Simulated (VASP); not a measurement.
# Be (P1) in VASP: further runs

Be is run at these levels: PBE; tasks: single point.

All numbers are computed with VASP 6.6.1; they aren't measurements. Logs are shortened: lines on timing, memory, paths and dates and some standing lists are left out, and cuts for length are marked.

### 1 The cell of the first run

The typed cell holds 36 atoms: a = 6.983 Å, b = 6.983 Å, c = 7.295 Å, α = 90.00°, β = 90.00°, γ = 120.00°.

### 2 Single point, PBE

Contents of INCAR:

```
ALGO = Normal ; EDIFF = 1E-7
ENCUT = 520 ; GGA = PE
ISIF = 2 ; ISMEAR = -1
LASPH = True ; LCHARG = False
LREAL = Auto ; LWAVE = False
NBANDS = 60 ; NELM = 100
PREC = Accurate ; SIGMA = 0.24
```

Contents of KPOINTS:

```
k-points
0
Gamma
  2 2 2
```

Contents of POSCAR:

```
Be
1.0
    6.9826430000      0.0000000000      0.0000000000
   -3.4913210000      6.0471460000      0.0000000000
    0.0000000000      0.0000000000      7.2945340000
Be
36
Direct
   -0.0211939018     -0.0599456339      0.0229486901
    0.1532597395      0.2800825381      0.2708740545
   -0.0152694992      0.0065816172      0.5330292518
    0.0155351947      0.1860547108      0.7986116728
    0.0107210017      0.3958561609     -0.0260057736
    0.0920154196      0.5372782466      0.2796614561
   -0.0133485038      0.2694659596      0.5191558501
    0.1348927709      0.6225746823      0.7834907617
    0.0082641001      0.6408477652      0.0086640216
    0.0972133291      0.8451259487      0.2003280813
   -0.0131195025      0.6428487091      0.5391160011
    0.1619435787      0.9596923904      0.7251182872
    0.3468378575      0.0144200256      0.0012749272
    0.4713059914      0.2039805224      0.2316117795
    0.4079068444     -0.0064823968      0.5135214943
    0.4567798828      0.2278595556      0.7896460555
    0.3444477816      0.3909282164     -0.0968396336
    0.4868942641      0.6600965150      0.2541629116
    0.3416096102      0.2216748198      0.4349146909
    0.3525471390      0.5149371290      0.6944651982
    0.3293021158      0.6354898658     -0.0247856820
    0.4664260847      0.9032360059      0.1979701513
    0.3423560453      0.6432952007      0.4789750791
    0.4576969172      0.8471103559      0.7367160123
    0.6989213759      0.0384148158     -0.0172183720
    0.7720400112      0.2304227482      0.2467189816
    0.6892431407      0.0090621262      0.5249684216
    0.7713737654      0.2772382211      0.7627766215
    0.6437917419      0.2943206597     -0.0031804636
    0.8074602452      0.5758584297      0.2263064371
    0.6642437806      0.3500328915      0.5066533380
    0.6890480700      0.5032125899      0.7479161794
    0.5946878317      0.6405004940      0.0115428895
    0.7993061019      0.9246841403      0.2738351758
    0.6585704196      0.6807343497      0.5747454190
    0.7962994158      0.8925202071      0.7783087994
```

Potentials or basis: VASP PAW PBE potentials, release 64 (Be).

Run with:

```console
> cat potpaw_PBE.64/Be/POTCAR > POTCAR
> mpirun -np 1 vasp_std > vasp.out
```

OUTCAR:

```text
EDIFF = 1E-7
   ENCUT = 520
   GGA = PE
   ISIF = 2
   ISMEAR = -1
   LASPH = True
   LREAL = Auto
   NELM = 100
   PREC = Accurate

 ion  position               nearest neighbor table
   1  0.979  0.940  0.023-  10 1.83  36 2.12  34 2.19   9 2.20   4 2.29  13 2.36
   2  0.153  0.280  0.271-  19 1.97   6 2.04   7 2.13
   3  0.985  0.007  0.533-   7 1.83  12 2.00  27 2.07  36 2.13  34 2.20   4 2.26  19 2.29  35 2.30

   4  0.016  0.186  0.799-  36 1.85   5 1.96  28 2.11  17 2.15   7 2.16   3 2.26   1 2.29  12 2.33
                            25 2.34
   5  0.011  0.396  0.974-   9 1.74   8 1.95   4 1.96  21 2.01  28 2.11  29 2.30  25 2.35
   6  0.092  0.537  0.280-   2 2.04  23 2.10  30 2.17  26 2.20  10 2.21   9 2.28  11 2.28
   7  0.987  0.269  0.519-   3 1.83  27 1.96   2 2.13   4 2.16  28 2.35
   8  0.135  0.623  0.783-   9 1.90  21 1.92   5 1.95  24 2.03  11 2.10  20 2.11  12 2.31
   9  0.008  0.641  0.009-   5 1.74  10 1.87   8 1.90  30 2.01   1 2.20  21 2.27   6 2.28
  10  0.097  0.845  0.200-   1 1.83   9 1.87  30 1.96  13 2.12   6 2.21
  11  0.987  0.643  0.539-   8 2.10  31 2.17   6 2.28  12 2.35  32 2.36
  12  0.162  0.960  0.725-   3 2.00  16 2.03  15 2.23   8 2.31  13 2.32   4 2.33  11 2.35  36 2.39

  13  0.347  0.014  0.001-  22 2.00  16 2.01  29 2.02  14 2.04  10 2.12  12 2.32   1 2.36  25 2.38

  14  0.471  0.204  0.232-  19 1.77  29 2.01  26 2.02  13 2.04  22 2.10  31 2.35
  15  0.408  0.994  0.514-  27 1.91  19 1.95  24 2.04  31 2.22  12 2.23  23 2.27
  16  0.457  0.228  0.790-  32 1.82  17 1.87  29 1.90  13 2.01  12 2.03  28 2.06
  17  0.344  0.391  0.903-  20 1.74  21 1.84  16 1.87  33 1.92   4 2.15
  18  0.487  0.660  0.254-  22 1.82  23 1.90  33 1.95  34 2.04  21 2.28
  19  0.342  0.222  0.435-  14 1.77  15 1.95   2 1.97  31 2.03   3 2.29
  20  0.353  0.515  0.694-  17 1.74  23 1.83  35 2.05  24 2.08   8 2.11  21 2.25
  21  0.329  0.635  0.975-  17 1.84  33 1.85   8 1.92   5 2.01  24 2.17  20 2.25   9 2.27  18 2.28
                            22 2.29
  22  0.466  0.903  0.198-  18 1.82  13 2.00  14 2.10  25 2.11  26 2.24  21 2.29  34 2.32
  23  0.342  0.643  0.479-  20 1.83  18 1.90   6 2.10  35 2.20  24 2.25  15 2.27
  24  0.458  0.847  0.737-   8 2.03  15 2.04  20 2.08  27 2.11  21 2.17  36 2.24  23 2.25  25 2.37
[... 8 lines left out ...]
  29  0.644  0.294  0.997-  16 1.90  28 1.96  14 2.01  25 2.01  13 2.02  26 2.17  32 2.25   5 2.30

  30  0.807  0.576  0.226-  10 1.96   9 2.01   6 2.17  26 2.30  33 2.35
  31  0.664  0.350  0.507-  32 2.02  19 2.03  28 2.17  11 2.17  15 2.22  26 2.34  14 2.35  35 2.38

  32  0.689  0.503  0.748-  16 1.82  35 1.86  28 1.93  31 2.02  29 2.25  11 2.36  33 2.38
  33  0.595  0.641  0.012-  21 1.85  17 1.92  18 1.95  36 2.34  30 2.35  32 2.38
  34  0.799  0.925  0.274-  18 2.04  27 2.18   1 2.19   3 2.20  26 2.24  22 2.32
  35  0.659  0.681  0.575-  32 1.86  36 1.97  20 2.05  23 2.20  27 2.22   3 2.30  31 2.38
  36  0.796  0.893  0.778-   4 1.85  35 1.97  25 2.10   1 2.12   3 2.13  24 2.24  27 2.29  33 2.34
                            12 2.39

  LATTYP: Found a hexagonal cell.
 ALAT       =     6.9826430000
 C/A-ratio  =     1.0446666112

  Lattice vectors:

 A1 = (   6.9826430000,   0.0000000000,   0.0000000000)
 A2 = (  -3.4913210000,   6.0471460000,   0.0000000000)
 A3 = (   0.0000000000,   0.0000000000,   7.2945340000)

Analysis of symmetry for initial positions (statically):
=====================================================================
 Subroutine PRICEL returns:
 Original cell was already a primitive cell.

 Routine SETGRP: Setting up the symmetry group for a
 hexagonal supercell.

 Subroutine GETGRP returns: Found  1 space group operations
 (whereof  1 operations were pure point group operations)
 out of a pool of 24 trial point group operations.

The static configuration has the point symmetry C_1 .

Analysis of symmetry for dynamics (positions and initial velocities):
=====================================================================
 Subroutine PRICEL returns:
 Original cell was already a primitive cell.

 Routine SETGRP: Setting up the symmetry group for a
 hexagonal supercell.

 Subroutine GETGRP returns: Found  1 space group operations
 (whereof  1 operations were pure point group operations)
 out of a pool of 24 trial point group operations.

The dynamic configuration has the point symmetry C_1 .

 Subroutine INISYM returns: Found  1 space group operations
 (whereof  1 operations are pure point group operations),
 and found     1 'primitive' translations

----------------------------------------------------------------------------------------

                                     Primitive cell

  volume of cell :     308.0121

  direct lattice vectors                    reciprocal lattice vectors
     6.982643000  0.000000000  0.000000000     0.143212248  0.082683621  0.000000000
    -3.491321000  6.047146000  0.000000000     0.000000000  0.165367266  0.000000000
     0.000000000  0.000000000  7.294534000     0.000000000  0.000000000  0.137088949

  length of vectors
     6.982643000  6.982642556  7.294534000     0.165367255  0.165367266  0.137088949

  position of ions in fractional coordinates (direct lattice)
     0.978806098  0.940054366  0.022948690
     0.153259740  0.280082538  0.270874054
     0.984730501  0.006581617  0.533029252
     0.015535195  0.186054711  0.798611673
     0.010721002  0.395856161  0.973994226
     0.092015420  0.537278247  0.279661456
[... 28 lines left out ...]
     0.658570420  0.680734350  0.574745419
     0.796299416  0.892520207  0.778308799

  ion indices of the primitive-cell ions
   primitive index   ion index
                 1           1
                 2           2
                 3           3
                 4           4
                 5           5
                 6           6
[... 28 lines left out ...]
                35          35
                36          36

----------------------------------------------------------------------------------------

 KPOINTS: k-points

Automatic generation of k-mesh.
 Grid dimensions read from file:
 generate k-points for:    2    2    2

 Generating k-lattice:

  Cartesian coordinates                     Fractional coordinates (reciprocal lattice)
     0.071606124  0.041341811  0.000000000     0.500000000 -0.000000000  0.000000000
     0.000000000  0.082683633  0.000000000     0.000000000  0.500000000  0.000000000
     0.000000000  0.000000000  0.068544475     0.000000000  0.000000000  0.500000000

  Length of vectors
     0.082683628  0.082683633  0.068544475

  Shift w.r.t. Gamma in fractional coordinates (k-lattice)
     0.000000000  0.000000000  0.000000000

 Subroutine IBZKPT returns following result:
 ===========================================

 Found      8 irreducible k-points:

 Following reciprocal coordinates:
            Coordinates               Weight
  0.000000  0.000000  0.000000      1.000000
  0.500000  0.000000  0.000000      1.000000
  0.000000  0.500000  0.000000      1.000000
  0.500000  0.500000  0.000000      1.000000
  0.000000  0.000000  0.500000      1.000000
  0.500000  0.000000  0.500000      1.000000
  0.000000  0.500000  0.500000      1.000000
  0.500000  0.500000  0.500000      1.000000
   k-points           NKPTS =      8   k-points in BZ     NKDIM =      8   number of bands    NBANDS=     60
   number of dos      NEDOS =    301   number of ions     NIONS =     36
   total plane-waves  NPLWV = 157464
   dimension x,y,z NGX =    54 NGY =   54 NGZ =   54
   dimension x,y,z NGXF=   108 NGYF=  108 NGZF=  108
   ions per type =              36
   NGX,Y,Z   is equivalent  to a cutoff of  12.86, 12.86, 12.31 a.u.
   NGXF,Y,Z  is equivalent  to a cutoff of  25.71, 25.71, 24.61 a.u.
 SYSTEM =  unknown system
   PREC   = accura    normal or accurate (medium, high low for compatibility)
   ISTART =      0    job   : 0-new  1-cont  2-samecut
   ICHARG =      2    charge: 1-file 2-atom 10-const
   ISPIN  =      1    spin polarized calculation?
   LNONCOLLINEAR =      F non collinear calculations
   LSORBIT =      F    spin-orbit coupling
   LASPH  =      T    aspherical Exc in radial PAW
   ENCUT  =  520.0 eV  38.22 Ry    6.18 a.u.  12.98 12.98 13.56*2*pi/ulx,y,z
   NELM   =    100;   NELMIN=  2; NELMDL= -5     # of ELM steps
   EDIFF  = 0.1E-06   stopping-criterion for ELM
   LREAL  =      T    real-space projection
   EDIFFG = 0.1E-05   stopping-criterion for IOM
   NSW    =      0    number of steps for IOM
   IBRION =     -1    ionic relax: 0-MD 1-quasi-New 2-CG
   NFREE  =      0    steps in history (QN), initial steepest desc. (CG)
   ISIF   =      2    stress and relaxation
   ISYM   =      2    0-nonsym 1-usesym 2-fastsym
   POTIM  = 0.5000    time-step for ionic-motion
   TEBEG  =    0.0;   TEEND  =   0.0 temperature during run
   PSTRESS=    0.0 pullay stress
   NELECT =      72.0000    total number of electrons
   NUPDOWN=      -1.0000    fix difference up-down
   EMIN   =  10.00;   EMAX   =-10.00  energy-range for DOS
   EFERMI =   0.00;   METHOD = LEGACY
   ISMEAR =    -1;   SIGMA  =   0.24  broadening in eV -4-tet -1-fermi 0-gaus
   EFERMI_NEDOS =   21; number of points for ismear=-14 and -15
   IALGO  =     38    algorithm
   IMIX   =      4    mixing-type and parameters
     AMIX     =   0.40;   BMIX     =  1.00
     AMIX_MAG =   1.60;   BMIX_MAG =  1.00
  volume/ion in A,a.u.               =       8.56        57.74
  Fermi-wavevector in a.u.,A,eV,Ry     =   1.008470  1.905732 13.837289  1.017012
  Thomas-Fermi vector in A             =   2.141339
   LORBIT       =      0    0 simple, 1 ext, 2 COOP (PROOUT), +10 PAW based schemes
   GGA     = PE    functional components
   LHFCALC =     F    Hartree Fock is set to
   AEXX    =    0.0000 exact exchange contribution
   IVDW    =     0    specifies the selected vdW correction
   LEPSILON=     F    determine dielectric tensor
   LRPA    =     F    only Hartree local field effects (RPA)
 non-spin polarized calculation
  energy-cutoff  :      520.00
  volume of cell :      308.01
 maximum number of plane-waves:      8320
 NGX is ok and might be reduce to    54

 number of electron      72.0000000 magnetization

 Free energy of the ion-electron system (eV)
  ---------------------------------------------------
  ext. energy  EPLUGINS =         0.00000000
  ---------------------------------------------------
  free energy    TOTEN  =      -117.18670887 eV

  energy without entropy =     -116.01107867  energy(sigma->0) =     -116.59889377

 E-fermi :   5.9840     XC(G=0): -10.2631

 val. band max:        5.9452466929   @ k =   0.0000   0.0000   0.0000
 cond. band min:       6.0435540221   @ k =   0.0000   0.0000   0.0000
 fundamental gap:      0.0983073291
 Fermi energy:         5.9840238717

 k-point     1 :       0.0000    0.0000    0.0000
  band No.  band energies     occupation
      1      -4.6553      2.00000
      2      -2.6663      2.00000
      3      -2.5574      2.00000
      4      -2.0803      2.00000
      5      -1.8260      2.00000
      6      -1.7257      2.00000
[... 397 lines left out ...]
     47       8.7609      0.00002
     48       9.0366      0.00001
 [bands above 48 left out]

------------------------ aborting loop because EDIFF is reached ----------------------------------------

  FORCE on cell =-STRESS in cart. coord.  units (eV):
  Direction    XX          YY          ZZ          XY          YZ          ZX
  --------------------------------------------------------------------------------------
  -------------------------------------------------------------------------------------
  Total       19.7487480     19.7005425     16.2018556     -6.3377199     -3.6891060      1.7762476
  in kB      102.7264560    102.4757067     84.2766944    -32.9667230    -19.1895096      9.2394524
  external PRESSURE =      96.4929524 kB  Pullay stress =       0.0000000 kB

 VOLUME and BASIS-vectors are now :
 -----------------------------------------------------------------------------
  energy-cutoff  :      520.00
  volume of cell :      308.01
      direct lattice vectors                 reciprocal lattice vectors
     6.982643000  0.000000000  0.000000000     0.143212248  0.082683621  0.000000000
    -3.491321000  6.047146000  0.000000000     0.000000000  0.165367266  0.000000000
     0.000000000  0.000000000  7.294534000     0.000000000  0.000000000  0.137088949

 POSITION                                       TOTAL-FORCE (eV/Angst)
 -----------------------------------------------------------------------------------
      3.55262      5.68465      0.16740        -1.274475      0.768540     -1.705724
      0.09230      1.69370      1.97590        -0.158526     -0.966962     -1.326848
      6.85304      0.03980      3.88820         1.077928     -1.670225     -0.627918
     -0.54110      1.12510      5.82550         1.719592      0.676569     -0.862840
     -1.30720      2.39380      7.10483         0.915314     -3.472335      1.752041
     -1.23330      3.24900      2.04000        -0.162515      0.925018     -0.668670
[... 28 lines left out ...]
      2.22190      4.11650      4.19250        -0.499178      0.741107     -3.488236
      2.44420      5.39720      5.67740         0.116843     -1.720849     -0.061323
 -----------------------------------------------------------------------------------
    total drift:                               -0.002122      0.000495      0.001454

  FREE ENERGIE OF THE ION-ELECTRON SYSTEM (eV)
  ---------------------------------------------------
  free  energy   TOTEN  =      -117.1867088662 eV

  energy  without entropy=     -116.0110786731  energy(sigma->0) =     -116.59889377
```

Wall time 9.1 min (1 thread of Intel Xeon 6975P-C (Granite Rapids), shared host); peak memory 0.41 GiB.

What came out:

```
Free energy            : -117.1867 eV
Pressure               : 9.6 GPa
Largest force          : 5.148 eV/Å
Band gap on the k mesh : zero (bands 36 and 37 overlap by 0.40 eV)
```

Forces in eV/Å, atoms in the order of the input:
```
Be  -1.274  0.769 -1.706
Be  -0.159 -0.967 -1.327
Be   1.078 -1.670 -0.628
Be   1.720  0.677 -0.863
Be   0.915 -3.472  1.752
Be  -0.163  0.925 -0.669
Be  -0.842  3.774 -0.623
Be  -0.084 -0.557 -2.282
Be  -1.619  2.150 -0.345
Be   1.813  2.185  3.787
Be  -0.527  0.569 -0.713
Be  -0.260 -0.839  0.837
Be  -1.087 -1.494 -1.411
Be  -0.572  0.575 -0.458
Be  -1.823  0.179 -0.525
Be   0.014 -2.080 -2.906
Be   0.174 -3.379  3.880
Be   1.314 -3.626 -0.011
Be  -3.059  0.647  3.422
Be   0.780 -0.992  0.004
Be  -1.982  2.208  1.526
Be  -0.857  0.752  1.119
Be  -1.693  1.222 -0.067
Be   0.375  0.689  0.312
Be   1.219 -0.744 -0.092
Be   1.241  0.254  0.370
Be   0.477 -0.898  0.164
Be   1.525 -0.754 -1.226
Be   0.128  2.341  1.140
Be  -1.575 -0.950  0.929
Be   0.884 -0.554 -0.757
Be   0.467  2.369  1.846
Be   3.334  1.856 -0.571
Be   0.502 -0.183 -0.357
Be  -0.499  0.741 -3.488
Be   0.117 -1.721 -0.061
```

Stress tensor (GPa, compression positive):
```
10.27 -3.30  0.92
-3.30 10.25 -1.92
 0.92 -1.92  8.43
```

Caveat: the k points lie up to 0.52 Å⁻¹ apart; forces of over 1 eV/Å act on the atoms, so gaps and moduli don't describe the material at rest.

[end of part 1 of 3]

The gap in the log of VASP goes by the Fermi energy; the results here count the filled bands.